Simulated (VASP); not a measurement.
Write the native input for VASP 6.6.1 that does the following.

```yaml
Task: single point
Functional: PBE
Potentials_or_basis: VASP PAW PBE potentials, release 64 (Sn_d, Te, Se)
Cutoff: 520 eV
k_mesh: 3 × 3 × 3
Occupations: gaussian, width 0.1 eV
Spin: no spin polarisation
Dipole_correction: no
Further_INCAR_settings: ALGO = Normal; EDIFF = 1e-06; NBANDS = 35
```

The structure of Sn2Te3Se lies in POSCAR:

```
Sn2Te3Se
1.0
    2.8906893463      1.6689402723      6.0963405287
   -2.8906893463      1.6689402723      6.0963405287
    0.0000000000     -3.3378805445      6.0963405287
Sn Te Se
2 3 1
Direct
    0.6583349532      0.6583349532      0.6583349532
    0.3416650468      0.3416650468      0.3416650468
    0.0000000000      0.0000000000      0.0000000000
    0.8291622757      0.8291622757      0.8291622757
    0.1708377243      0.1708377243      0.1708377243
    0.5000000000      0.5000000000      0.5000000000
```

The cell was generated, and may not be a known phase.

The input as run:

INCAR

```
ALGO = Normal
EDIFF = 1E-6
ENCUT = 520
GGA = PE
ISIF = 2
ISMEAR = 0
LASPH = True
LCHARG = True
LELF = True
LREAL = False
LVHAR = True
LWAVE = False
NBANDS = 35
NELM = 60
PREC = Accurate
SIGMA = 0.1
```

KPOINTS

```
k-points
0
Gamma
  3 3 3
```

Potentials or basis: VASP PAW PBE potentials, release 64 (Sn_d, Te, Se).

Launch:

```bash
$ cat potpaw_PBE.64/Sn_d/POTCAR potpaw_PBE.64/Te/POTCAR potpaw_PBE.64/Se/POTCAR > POTCAR
$ mpirun -np 1 vasp_std > vasp.out
```

It gave:

```yaml
Pressure: -0.1 GPa
Largest_force: 0.005 eV/Å
Band_gap_on_the_k_mesh: zero (bands 26 and 27 overlap by 1.68 eV)
```

Caveat: the k points lie up to 0.43 Å⁻¹ apart, too coarse for converged energies and pressures of a metal; spin-orbit coupling is left out, which moves the levels of the heavy elements.

It took 2.6 min on 1 thread of Intel Xeon 8259CL (shared host), peak memory 0.37 GiB.
